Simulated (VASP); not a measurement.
Mn3RhPb:

```xyz
5
Lattice="4.4398 0.0000 0.0000 0.0000 4.4398 0.0000 0.0000 0.0000 4.4398" Properties=species:S:1:pos:R:3 pbc="T T T"
Pb    0.0000    0.0000    0.0000
Rh    2.2199    2.2199    2.2199
Mn    0.0000    2.2199    2.2199
Mn    2.2199    0.0000    2.2199
Mn    2.2199    2.2199    0.0000
```

Base run:

| Quantity | Value |
| --- | --- |
| Program | VASP 6.6.1 |
| Functional | PBE |
| Potentials or basis | VASP PAW PBE potentials, release 64 (Pb_d, Rh_pv, Mn_pv) |
| Cutoff | 500 eV |
| k mesh | 4 × 4 × 4 |
| Occupations | methfessel-paxton, width 0.0214 eV |
| Spin | no spin polarisation |

Its results: band gap on the k mesh zero (bands 34 and 35 overlap by 1.11 eV); pressure 3.9 GPa.

Problem. The run is repeated on the same cell with these changes: hubbard terms from none to Rh d U = 5.0 eV. What comes out?

Solution. Band gap on the k mesh zero (bands 34 and 35 overlap by 1.08 eV); pressure 1.5 GPa.

Caveats: spin-orbit coupling is left out, which moves the levels of the heavy elements; the run has no spin polarisation; the cell stands under pressure (at least some runs); U without spin polarisation on a metal has little footing (at least some runs); the U is typed as a test and isn't derived for this compound (at least some runs).

Wall time of the runs with 5 atoms in the input: PBE single point, 23 s; PBE+U single point, 23 s. They ran on one MPI rank of Intel Xeon Platinum 8375C (Ice Lake). Launch command: `mpirun -np 1 vasp_std > vasp.out`. This isn't a like-for-like benchmark. The hosts were shared, so the times are rough.
